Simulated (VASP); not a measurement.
# YN (Fm-3m) in VASP: vibrations by perturbation theory with PBE

Aim: the vibrations by perturbation theory of YN with PBE.

Everything below comes from runs of VASP 6.6.1. Logs are shortened: lines on timing, memory, paths and dates and some standing lists are left out, and cuts for length are marked.

## (1) The cell of the first run

Symmetry: Fm-3m, No. 225, cubic system. The conventional cell has a = 4.906 Å, b = 4.906 Å, c = 4.906 Å, α = 90.00°, β = 90.00°, γ = 90.00°. Within 3.2 Å of Y (site symmetry m-3m) lie 6 N at 2.45 Å. N (site symmetry m-3m) has 6 Y at 2.45 Å within 3.2 Å.

## (2) Vibrations by perturbation theory, PBE

INCAR reads:

```
SYSTEM = YN
PREC = Accurate
ENCUT = 600
EDIFF = 1E-8
ISMEAR = 0
SIGMA = 0.01
LREAL = .False.
LASPH = .True.
NELM = 120
ALGO = Normal
ISIF = 2
LWAVE = .False.
LCHARG = .False.
GGA = PE
IBRION = 8
NSW = 1
GGA_COMPAT = .False.
```

KPOINTS reads:

```
Automatic mesh
0
Gamma
  12 12 12
  0 0 0
```

POSCAR reads:

```
YN
1.0
    0.0000000000      2.4529315384      2.4529315384
    2.4529315384      0.0000000000      2.4529315384
    2.4529315384      2.4529315384      0.0000000000
Y N
1 1
Direct
    0.0000000000      0.0000000000      0.0000000000
    0.5000000000      0.5000000000      0.5000000000
```

Potentials or basis: VASP PAW PBE potentials, release 64 (Y_sv, N).

The run is started by

```sh
cat potpaw_PBE.64/Y_sv/POTCAR potpaw_PBE.64/N/POTCAR > POTCAR
mpirun -np 1 vasp_std > vasp.out
```

OUTCAR:

```text
SYSTEM = YN
   PREC = Accurate
   ENCUT = 600
   EDIFF = 1E-8
   ISMEAR = 0
   LREAL = .False.
   LASPH = .True.
   NELM = 120
   ISIF = 2
   GGA = PE
   IBRION = 8
   NSW = 1

 ion  position               nearest neighbor table
   1  0.000  0.000  0.000-   2 2.45   2 2.45   2 2.45   2 2.45   2 2.45   2 2.45
   2  0.500  0.500  0.500-   1 2.45   1 2.45   1 2.45   1 2.45   1 2.45   1 2.45

  LATTYP: Found a face centered cubic cell.
 ALAT       =     4.9058630768

  Lattice vectors:

 A1 = (   0.0000000000,   2.4529315384,   2.4529315384)
 A2 = (   2.4529315384,   0.0000000000,   2.4529315384)
 A3 = (   2.4529315384,   2.4529315384,   0.0000000000)

Analysis of symmetry for initial positions (statically):
=====================================================================
 Subroutine PRICEL returns:
 Original cell was already a primitive cell.

 Routine SETGRP: Setting up the symmetry group for a
 face centered cubic supercell.

 Subroutine GETGRP returns: Found 48 space group operations
 (whereof 48 operations were pure point group operations)
 out of a pool of 48 trial point group operations.

The static configuration has the point symmetry O_h .

Analysis of symmetry for dynamics (positions and initial velocities):
=====================================================================
 Subroutine PRICEL returns:
 Original cell was already a primitive cell.

 Routine SETGRP: Setting up the symmetry group for a
 face centered cubic supercell.

 Subroutine GETGRP returns: Found 48 space group operations
 (whereof 48 operations were pure point group operations)
 out of a pool of 48 trial point group operations.

The dynamic configuration has the point symmetry O_h .

 Subroutine INISYM returns: Found 48 space group operations
 (whereof 48 operations are pure point group operations),
 and found     1 'primitive' translations

----------------------------------------------------------------------------------------

[... 519 lines left out ...]
  external PRESSURE =      -2.5081979 kB  Pullay stress =       0.0000000 kB

 VOLUME and BASIS-vectors are now :
 -----------------------------------------------------------------------------
  energy-cutoff  :      600.00
  volume of cell :       29.52
      direct lattice vectors                 reciprocal lattice vectors
     0.000000000  2.452931538  2.452931538    -0.203837731  0.203837731  0.203837731
     2.452931538  0.000000000  2.452931538     0.203837731 -0.203837731  0.203837731
     2.452931538  2.452931538  0.000000000     0.203837731  0.203837731 -0.203837731

 POSITION                                       TOTAL-FORCE (eV/Angst)
 -----------------------------------------------------------------------------------
      0.00000      0.00000      0.00000        -0.000000     -0.000000     -0.000000
      2.45293      2.45293      2.45293         0.000000      0.000000      0.000000
 -----------------------------------------------------------------------------------
    total drift:                                0.000000      0.000000      0.000000

  FREE ENERGIE OF THE ION-ELECTRON SYSTEM (eV)
  ---------------------------------------------------
  free  energy   TOTEN  =       -18.2307378853 eV

  energy  without entropy=      -18.2307378853  energy(sigma->0) =      -18.23073789

[... ionic steps 2 to 3 ...]

--------------------------------------- Ionic step        4  -------------------------------------------

------------------------ aborting loop because EDIFF is reached ----------------------------------------

[... ionic steps 5 to 6 ...]

--------------------------------------- Ionic step        7  -------------------------------------------

 Free energy of the ion-electron system (eV)
  ---------------------------------------------------
  ---------------------------------------------------
  free energy    TOTEN  =        -0.23442681 eV

  energy without entropy =       -0.23442681

------------------------ aborting loop because EDIFF is reached ----------------------------------------

 INTERNAL STRAIN TENSOR  FOR ION    2  DIRECTION 1   (eV/Angst):
 -----------------------------------------------------------------------------
    -0.01040 -0.00000  0.00000
     0.00000  0.00002  0.00000
     0.00000  0.00000  0.00002

 INTERNAL STRAIN TENSOR FOR ION    2 for displacements in x,y,z  (eV/Angst):
          X           Y           Z          XY          YZ          ZX
  --------------------------------------------------------------------------------
  x     0.00000     0.00000     0.00000     0.00000     0.00000     0.00000
  y     0.00000     0.00000     0.00000     0.00000     0.00000     0.00000
  z     0.00000     0.00000     0.00000     0.00000     0.00000     0.00000

 SECOND DERIVATIVES (NOT SYMMETRIZED)
 ------------------------------------
               1X          1Y          1Z          2X          2Y          2Z
  1X    -1.230051    0.000000    0.000000    1.230051    0.000000    0.000000
  1Y     0.000000   -1.230051    0.000000    0.000000    1.230051    0.000000
  1Z     0.000000    0.000000   -1.230051    0.000000    0.000000    1.230051
  2X     1.226929    0.000000    0.000000   -1.226929    0.000000    0.000000
  2Y     0.000000    1.226929    0.000000    0.000000   -1.226929    0.000000
  2Z     0.000000    0.000000    1.226929    0.000000    0.000000   -1.226929

 Eigenvectors and eigenvalues of the dynamical matrix
 ----------------------------------------------------

   1 f  =    4.979813 THz    31.289091 2PiTHz  166.108698 cm-1    20.594844 meV
             X         Y         Z           dx          dy          dz
      0.000000  0.000000  0.000000     0.000000    0.369261    0.000000
      2.452932  2.452932  2.452932     0.000000   -0.929326    0.000000
[... 21 lines left out ...]
   6 f/i=    0.002171 THz     0.013640 2PiTHz    0.072413 cm-1     0.008978 meV
             X         Y         Z           dx          dy          dz
      0.000000  0.000000  0.000000     0.000000   -0.929326    0.000000
      2.452932  2.452932  2.452932     0.000000   -0.369261    0.000000

--------------------------------------------------------------------------------------------------------

 ELASTIC MODULI CONTR FROM IONIC RELAXATION (kBar)
 Direction    XX          YY          ZZ          XY          YZ          ZX
 --------------------------------------------------------------------------------
 XX           0.0000      0.0000      0.0000      0.0000      0.0000      0.0000
 YY           0.0000      0.0000      0.0000      0.0000      0.0000      0.0000
 ZZ           0.0000      0.0000      0.0000      0.0000      0.0000      0.0000
 XY           0.0000      0.0000      0.0000      0.0000      0.0000      0.0000
 YZ           0.0000      0.0000      0.0000      0.0000      0.0000      0.0000
 ZX           0.0000      0.0000      0.0000      0.0000      0.0000      0.0000
 --------------------------------------------------------------------------------
```

Wall time 18 min (1 thread of Intel Xeon 8259CL, shared host); peak memory 0.33 GiB.

Results:

```yaml
Highest_phonon_frequency_at_Γ: 166 cm⁻¹
```

Phonon frequencies in cm⁻¹ (negative: imaginary):
```
              q point        frequencies
(0.000, 0.000, 0.000)  0 0 0 166 166 166
```
